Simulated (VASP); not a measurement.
CsPbCl3:

```
Cs Pb Cl
1.0
     5.56764    0.00000    0.00000
     0.00000    5.56764    0.00000
     0.00000    0.00000    5.56764
Cs Pb Cl
1 1 3
Direct
  0.00000 0.00000 0.00000
  0.50000 0.50000 0.50000
  0.50000 0.50000 0.00000
  0.00000 0.50000 0.50000
  0.50000 0.00000 0.50000
```

Base run:

```yaml
Program: VASP 6.6.1
Functional: r2SCAN
Potentials_or_basis: VASP PAW PBE potentials, release 64 (Cs_sv, Pb_d, Cl)
Cutoff: 520 eV
k_mesh: 5 × 5 × 5
Occupations: fermi-dirac, width 0.1 eV
Spin: no spin polarisation
```

Its results: band gap on the k mesh 3.26 eV; pressure 1.5 GPa.

Q: The run is repeated on the same cell with these changes: cutoff from 520 eV to 550 eV; k mesh from 5 × 5 × 5 to 3 × 3 × 3. What comes out?

A: Band gap on the k mesh 4.64 eV; pressure 1.3 GPa.

Caveats: the PAW data sets were made with another functional, which shifts forces and pressure a little; spin-orbit coupling is left out, which moves the levels of the heavy elements; an odd mesh through Γ misses points on the zone boundary, where band edges can lie.

Of two timed runs behind this (r2SCAN single point; inputs of 5 atoms), the shorter needed 54 s of wall time and the longer 2.9 min, on one MPI rank of Intel Xeon (Emerald Rapids) or Intel Xeon 8481C. Launch command: `mpirun -np 1 vasp_std > vasp.out`. The hosts were shared with other jobs, which can slow a run.
